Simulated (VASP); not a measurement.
# Co (P6_3/mmc) in VASP: further runs, part 2 of 2

VASP 6.6.1. The steps go on from the part before.

## 5. Single point, revPBE (volume scaled by 1.04)

Input file INCAR:

```
PREC = Accurate
ENCUT = 520
EDIFF = 1E-7
ISMEAR = -1
SIGMA = 0.1
LREAL = False
LASPH = True
NELM = 100
ALGO = Normal
ISIF = 2
LWAVE = False
LCHARG = False
GGA = RE
NBANDS = 26
```

Input file KPOINTS:

```
Automatic mesh
0
Gamma
  16 16 5
```

Input file POSCAR:

```
Co
1.0
    2.4954397650      0.0000000000      0.0000000000
   -1.2477198825      2.1611142301      0.0000000000
    0.0000000000      0.0000000000      8.1230229046
Co
4
Direct
    0.0000000000      0.0000000000      1.0000000000
    0.0000000000      0.0000000000      0.5000000000
    0.3333333333      0.6666666667      0.2500000000
    0.6666666667      0.3333333333      0.7500000000
```

Potentials or basis: VASP PAW PBE potentials, release 64 (Co).

The run is started by

```sh
> cat potpaw_PBE.64/Co/POTCAR > POTCAR
> mpirun -np 1 vasp_std > vasp.out
```

OUTCAR:

```text
PREC = Accurate
   ENCUT = 520
   EDIFF = 1E-7
   ISMEAR = -1
   LREAL = False
   LASPH = True
   NELM = 100
   ISIF = 2
   GGA = RE

 ion  position               nearest neighbor table
   1  0.000  0.000  0.000-   3 2.49   4 2.49   3 2.49   4 2.49   4 2.49   3 2.49
   2  0.000  0.000  0.500-   3 2.49   4 2.49   3 2.49   4 2.49   4 2.49   3 2.49
   3  0.333  0.667  0.250-   1 2.49   2 2.49   1 2.49   2 2.49   1 2.49   2 2.49
   4  0.667  0.333  0.750-   1 2.49   2 2.49   1 2.49   2 2.49   1 2.49   2 2.49

  LATTYP: Found a hexagonal cell.
 ALAT       =     2.4954397650
 C/A-ratio  =     3.2551468557

  Lattice vectors:

 A1 = (   2.4954397650,   0.0000000000,   0.0000000000)
 A2 = (  -1.2477198825,   2.1611142301,   0.0000000000)
 A3 = (   0.0000000000,   0.0000000000,   8.1230229046)

Analysis of symmetry for initial positions (statically):
=====================================================================
 Subroutine PRICEL returns:
 Original cell was already a primitive cell.

 Routine SETGRP: Setting up the symmetry group for a
 hexagonal supercell.

 Subroutine GETGRP returns: Found 24 space group operations
 (whereof 12 operations were pure point group operations)
 out of a pool of 24 trial point group operations.

The static configuration has the point symmetry D_3d.
 The point group associated with its full space group is D_6h.

Analysis of symmetry for dynamics (positions and initial velocities):
=====================================================================
 Subroutine PRICEL returns:
 Original cell was already a primitive cell.

 Routine SETGRP: Setting up the symmetry group for a
 hexagonal supercell.

 Subroutine GETGRP returns: Found 24 space group operations
 (whereof 12 operations were pure point group operations)
 out of a pool of 24 trial point group operations.

The dynamic configuration has the point symmetry D_3d.
 The point group associated with its full space group is D_6h.

 Subroutine INISYM returns: Found 24 space group operations
 (whereof 12 operations are pure point group operations),
 and found     1 'primitive' translations

----------------------------------------------------------------------------------------

                                     Primitive cell

  volume of cell :      43.8069

  direct lattice vectors                    reciprocal lattice vectors
     2.495439765  0.000000000  0.000000000     0.400730971  0.231362134  0.000000000
    -1.247719882  2.161114230  0.000000000     0.000000000  0.462724268  0.000000000
     0.000000000  0.000000000  8.123022905     0.000000000  0.000000000  0.123106879

  length of vectors
     2.495439765  2.495439765  8.123022905     0.462724268  0.462724268  0.123106879

  position of ions in fractional coordinates (direct lattice)
     0.000000000  0.000000000  0.000000000
     0.000000000  0.000000000  0.500000000
     0.333333333  0.666666667  0.250000000
     0.666666667  0.333333333  0.750000000

  ion indices of the primitive-cell ions
   primitive index   ion index
                 1           1
                 2           2
                 3           3
                 4           4

----------------------------------------------------------------------------------------

[... 23 lines left out ...]

 Following reciprocal coordinates:
            Coordinates               Weight
  0.000000  0.000000  0.000000      1.000000
  0.062500  0.000000  0.000000      6.000000
  0.125000  0.000000  0.000000      6.000000
  0.187500 -0.000000  0.000000      6.000000
  0.250000  0.000000  0.000000      6.000000
  0.312500  0.000000  0.000000      6.000000
[... 16 lines left out ...]
  0.187500  0.187500  0.000000      6.000000
  0.250000  0.187500  0.000000     12.000000
 [... further k-points ...]
   k-points           NKPTS =     90   k-points in BZ     NKDIM =     90   number of bands    NBANDS=     26
   number of dos      NEDOS =    301   number of ions     NIONS =      4
   total plane-waves  NPLWV =  24000
   dimension x,y,z NGX =    20 NGY =   20 NGZ =   60
   dimension x,y,z NGXF=    40 NGYF=   40 NGZF=  120
   ions per type =               4
   NGX,Y,Z   is equivalent  to a cutoff of  13.32, 13.32, 12.28 a.u.
   NGXF,Y,Z  is equivalent  to a cutoff of  26.65, 26.65, 24.56 a.u.
 SYSTEM =  unknown system
   PREC   = accura    normal or accurate (medium, high low for compatibility)
   ISTART =      0    job   : 0-new  1-cont  2-samecut
   ICHARG =      2    charge: 1-file 2-atom 10-const
   ISPIN  =      1    spin polarized calculation?
   LNONCOLLINEAR =      F non collinear calculations
   LSORBIT =      F    spin-orbit coupling
   LASPH  =      T    aspherical Exc in radial PAW
   ENCUT  =  520.0 eV  38.22 Ry    6.18 a.u.   4.64  4.64 15.10*2*pi/ulx,y,z
   NELM   =    100;   NELMIN=  2; NELMDL= -5     # of ELM steps
   EDIFF  = 0.1E-06   stopping-criterion for ELM
   LREAL  =      F    real-space projection
   EDIFFG = 0.1E-05   stopping-criterion for IOM
   NSW    =      0    number of steps for IOM
   IBRION =     -1    ionic relax: 0-MD 1-quasi-New 2-CG
   NFREE  =      0    steps in history (QN), initial steepest desc. (CG)
   ISIF   =      2    stress and relaxation
   ISYM   =      2    0-nonsym 1-usesym 2-fastsym
   POTIM  = 0.5000    time-step for ionic-motion
   TEBEG  =    0.0;   TEEND  =   0.0 temperature during run
   PSTRESS=    0.0 pullay stress
   NELECT =      36.0000    total number of electrons
   NUPDOWN=      -1.0000    fix difference up-down
   EMIN   =  10.00;   EMAX   =-10.00  energy-range for DOS
   EFERMI =   0.00;   METHOD = LEGACY
   ISMEAR =    -1;   SIGMA  =   0.10  broadening in eV -4-tet -1-fermi 0-gaus
   EFERMI_NEDOS =   21; number of points for ismear=-14 and -15
   IALGO  =     38    algorithm
   IMIX   =      4    mixing-type and parameters
     AMIX     =   0.40;   BMIX     =  1.00
     AMIX_MAG =   1.60;   BMIX_MAG =  1.00
  volume/ion in A,a.u.               =      10.95        73.91
  Fermi-wavevector in a.u.,A,eV,Ry     =   1.533421  2.897746 31.992480  2.351381
  Thomas-Fermi vector in A             =   2.640491
   LORBIT       =      0    0 simple, 1 ext, 2 COOP (PROOUT), +10 PAW based schemes
   GGA     = RE    functional components
   LHFCALC =     F    Hartree Fock is set to
   AEXX    =    0.0000 exact exchange contribution
   IVDW    =     0    specifies the selected vdW correction
   LEPSILON=     F    determine dielectric tensor
   LRPA    =     F    only Hartree local field effects (RPA)
 non-spin polarized calculation
  energy-cutoff  :      520.00
  volume of cell :       43.81
 maximum number of plane-waves:      1200
 NGX is ok and might be reduce to    20
   NGX =  9   NGY =  9   NGZ = 31

 number of electron      36.0000007 magnetization

 Free energy of the ion-electron system (eV)
  ---------------------------------------------------
  ext. energy  EPLUGINS =         0.00000000
  ---------------------------------------------------
  free energy    TOTEN  =       -25.67184766 eV

  energy without entropy =      -25.31990962  energy(sigma->0) =      -25.49587864

 E-fermi :  10.0655     XC(G=0): -13.2855

 val. band max:       10.0620536845   @ k =   0.1250   0.1250   0.0000
 cond. band min:      10.0663708934   @ k =   0.0000   0.0000   0.4000
 fundamental gap:      0.0043172089
 Fermi energy:        10.0654658398

 k-point     1 :       0.0000    0.0000    0.0000
  band No.  band energies     occupation
      1       1.3584      2.00000
      2       3.6045      2.00000
      3       3.6066      2.00000
      4       5.5663      2.00000
      5       7.9027      2.00000
      6       7.9124      2.00000
[... 685 lines left out ...]
     25      17.9996      0.00000
     26      19.9519      0.00000

 [... further k-points ...]

------------------------ aborting loop because EDIFF is reached ----------------------------------------

  FORCE on cell =-STRESS in cart. coord.  units (eV):
  Direction    XX          YY          ZZ          XY          YZ          ZX
  --------------------------------------------------------------------------------------
  -------------------------------------------------------------------------------------
  Total       -2.4045383     -2.4045383     -2.4230046      0.0000000      0.0000000     -0.0000000
  in kB      -87.9427001    -87.9427001    -88.6180788      0.0000000      0.0000000     -0.0000000
  external PRESSURE =     -88.1678264 kB  Pullay stress =       0.0000000 kB

 VOLUME and BASIS-vectors are now :
 -----------------------------------------------------------------------------
  energy-cutoff  :      520.00
  volume of cell :       43.81
      direct lattice vectors                 reciprocal lattice vectors
     2.495439765  0.000000000  0.000000000     0.400730971  0.231362134  0.000000000
    -1.247719882  2.161114230  0.000000000     0.000000000  0.462724268  0.000000000
     0.000000000  0.000000000  8.123022905     0.000000000  0.000000000  0.123106879

 POSITION                                       TOTAL-FORCE (eV/Angst)
 -----------------------------------------------------------------------------------
      0.00000      0.00000      0.00000        -0.000000      0.000000     -0.000000
      0.00000      0.00000      4.06151        -0.000000      0.000000     -0.000000
     -0.00000      1.44074      2.03076         0.000000      0.000000      0.000000
      1.24772      0.72037      6.09227        -0.000000      0.000000      0.000000
 -----------------------------------------------------------------------------------
    total drift:                                0.000000     -0.000000      0.000000

  FREE ENERGIE OF THE ION-ELECTRON SYSTEM (eV)
  ---------------------------------------------------
  free  energy   TOTEN  =       -25.6718476635 eV

  energy  without entropy=      -25.3199096248  energy(sigma->0) =      -25.49587864
```

stdout:

```text
POSCAR found type information on POSCAR Co
 POSCAR found :  1 types and       4 ions
 scaLAPACK will be used
 -----------------------------------------------------------------------------
|                                                                             |
|                                                                             |
|     You enforced a specific xc type in the INCAR file but a different       |
|     I HOPE YOU KNOW WHAT YOU ARE DOING!                                     |
|                                                                             |
 -----------------------------------------------------------------------------

 LDA part: xc-table for (Slater+PW92), standard interpolation
 POSCAR, INCAR and KPOINTS ok, starting setup
 FFT: planning ... GRIDC
 FFT: planning ... GRID_SOFT
 FFT: planning ... GRID
 WAVECAR not read
 entering main loop
```

Wall time 57 s (1 thread of Intel Xeon 6975P-C (Granite Rapids), shared host); peak memory 0.21 GiB.

Results:

* Free energy: -25.6718 eV
* Pressure: -8.8 GPa
* Band gap on the k mesh: zero (band 18 reaches 10.50 eV, above the bottom of band 19 at 9.48 eV)

Caveat: the PAW data sets were made with another functional, which shifts forces and pressure a little; the run has no spin polarisation. Spin polarisation is off, so any magnetic state and its effect on volume and gap are missing.

## 6. Single point, revPBE (volume scaled by 1.08)

Input file INCAR:

```
ALGO = Normal
EDIFF = 1E-6
ENCUT = 520
GGA = RE
ISIF = 2
ISMEAR = -1
LASPH = True
LCHARG = False
LREAL = False
LWAVE = False
NBANDS = 26
NELM = 80
PREC = Accurate
SIGMA = 0.1
```

Input file KPOINTS:

```
k-points
0
Gamma
  16 16 5
```

Input file POSCAR:

```
Co
1.0
    2.5270309638      0.0000000000      0.0000000000
   -1.2635154819      2.1884730108      0.0000000000
    0.0000000000      0.0000000000      8.2258568960
Co
4
Direct
    0.0000000000      0.0000000000      1.0000000000
    0.0000000000      0.0000000000      0.5000000000
    0.3333333333      0.6666666667      0.2500000000
    0.6666666667      0.3333333333      0.7500000000
```

Potentials or basis: VASP PAW PBE potentials, release 64 (Co).

The run is started by

```sh
> cat potpaw_PBE.64/Co/POTCAR > POTCAR
> mpirun -np 1 vasp_std > vasp.out
```

OUTCAR:

```text
EDIFF = 1E-6
   ENCUT = 520
   GGA = RE
   ISIF = 2
   ISMEAR = -1
   LASPH = True
   LREAL = False
   NELM = 80
   PREC = Accurate

 ion  position               nearest neighbor table
   1  0.000  0.000  0.000-   3 2.52   4 2.52   3 2.52   4 2.52   4 2.52   3 2.52
   2  0.000  0.000  0.500-   3 2.52   4 2.52   3 2.52   4 2.52   4 2.52   3 2.52
   3  0.333  0.667  0.250-   1 2.52   2 2.52   1 2.52   2 2.52   1 2.52   2 2.52
   4  0.667  0.333  0.750-   1 2.52   2 2.52   1 2.52   2 2.52   1 2.52   2 2.52

[... 898 lines left out ...]
  Direction    XX          YY          ZZ          XY          YZ          ZX
  --------------------------------------------------------------------------------------
  -------------------------------------------------------------------------------------
  Total       -4.3188182     -4.3188182     -4.3580936      0.0000000      0.0000000      0.0000000
  in kB     -152.1046866   -152.1046866   -153.4879303      0.0000000      0.0000000      0.0000000
  external PRESSURE =    -152.5657679 kB  Pullay stress =       0.0000000 kB

 VOLUME and BASIS-vectors are now :
 -----------------------------------------------------------------------------
  energy-cutoff  :      520.00
  volume of cell :       45.49
      direct lattice vectors                 reciprocal lattice vectors
     2.527030964  0.000000000  0.000000000     0.395721309  0.228469804  0.000000000
    -1.263515482  2.188473011  0.000000000     0.000000000  0.456939608  0.000000000
     0.000000000  0.000000000  8.225856896     0.000000000  0.000000000  0.121567882

 POSITION                                       TOTAL-FORCE (eV/Angst)
 -----------------------------------------------------------------------------------
      0.00000      0.00000      0.00000        -0.000000      0.000000      0.000000
      0.00000      0.00000      4.11293        -0.000000      0.000000      0.000000
     -0.00000      1.45898      2.05646         0.000000      0.000000      0.000000
      1.26352      0.72949      6.16939         0.000000      0.000000      0.000000
 -----------------------------------------------------------------------------------
    total drift:                                0.000000     -0.000000      0.000000

  FREE ENERGIE OF THE ION-ELECTRON SYSTEM (eV)
  ---------------------------------------------------
  free  energy   TOTEN  =       -25.5438039026 eV

  energy  without entropy=      -25.1724123958  energy(sigma->0) =      -25.35810815
```

OSZICAR:

```text
N       E                     dE             d eps       ncg     rms          rms(c)
DAV:   1     0.236242418771E+03    0.23624E+03   -0.15765E+04  4720   0.183E+03
DAV:   2    -0.174928190187E+02   -0.25374E+03   -0.24191E+03  4684   0.340E+02
DAV:   3    -0.303756883716E+02   -0.12883E+02   -0.12009E+02  4828   0.107E+02
DAV:   4    -0.305880332150E+02   -0.21234E+00   -0.21175E+00  5372   0.134E+01
DAV:   5    -0.305962041243E+02   -0.81709E-02   -0.81701E-02  6044   0.206E+00    0.191E+01
DAV:   6    -0.267150786414E+02    0.38811E+01   -0.41980E+01  4850   0.913E+01    0.905E+00
DAV:   7    -0.256826669596E+02    0.10324E+01   -0.65280E+00  4886   0.372E+01    0.506E+00
DAV:   8    -0.273480216206E+02   -0.16654E+01   -0.75950E+00  5510   0.470E+01    0.194E+01
DAV:   9    -0.255542891021E+02    0.17937E+01   -0.22011E+00  5580   0.330E+01    0.105E+00
DAV:  10    -0.255480798340E+02    0.62093E-02   -0.94570E-02  4986   0.308E+00    0.421E-01
DAV:  11    -0.255441961677E+02    0.38837E-02   -0.41551E-03  6082   0.739E-01    0.146E-01
DAV:  12    -0.255438142856E+02    0.38188E-03   -0.30330E-04  5274   0.199E-01    0.601E-02
DAV:  13    -0.255438067157E+02    0.75699E-05   -0.32163E-05  5450   0.562E-02    0.190E-02
DAV:  14    -0.255438046356E+02    0.20801E-05   -0.29817E-06  4336   0.195E-02    0.347E-03
DAV:  15    -0.255438039026E+02    0.73298E-06   -0.19002E-07  2428   0.571E-03
   1 F= -.25543804E+02 E0= -.25358108E+02  d E =-.371392E+00
```

Wall time 45 s (1 thread of Intel Xeon 6975P-C (Granite Rapids), shared host); peak memory 0.21 GiB.

Results:

```
Free energy            : -25.5438 eV
Pressure               : -15.3 GPa
Band gap on the k mesh : zero (band 18 reaches 9.93 eV, above the bottom of band 19 at 8.97 eV)
```

Stress tensor (GPa, compression positive):
```
-15.21   0.00   0.00
  0.00 -15.21   0.00
  0.00   0.00 -15.35
```

Caveat: the PAW data sets were made with another functional, which shifts forces and pressure a little; the run has no spin polarisation.

## 7. The runs side by side

```tsv
cell	k mesh	gap on the mesh (eV)	pressure (GPa)
a = 2.463, b = 2.463, c = 8.018 Å, angles 90.0, 90.0, 120.0°, 4 atoms	14 × 14 × 4	none	-0.6
a = 2.360, b = 2.360, c = 7.683 Å, angles 90.0, 90.0, 120.0°, 4 atoms	16 × 16 × 5	none	39.2
a = 2.463, b = 2.463, c = 8.018 Å, angles 90.0, 90.0, 120.0°, 4 atoms	16 × 16 × 5	none	-0.6
a = 2.495, b = 2.495, c = 8.123 Å, angles 90.0, 90.0, 120.0°, 4 atoms	16 × 16 × 5	none	-8.8
a = 2.527, b = 2.527, c = 8.226 Å, angles 90.0, 90.0, 120.0°, 4 atoms	16 × 16 × 5	none	-15.3
```

Alike in all rows: task single point; level revPBE; potentials or basis VASP PAW PBE potentials, release 64 (Co); no spin polarisation; cutoff (eV) 520; smearing fermi-dirac 0.1 eV.

Caveats: the PAW data sets were made with another functional, which shifts forces and pressure a little; the run has no spin polarisation.

Absolute energies hang on the potentials; compare differences alone.
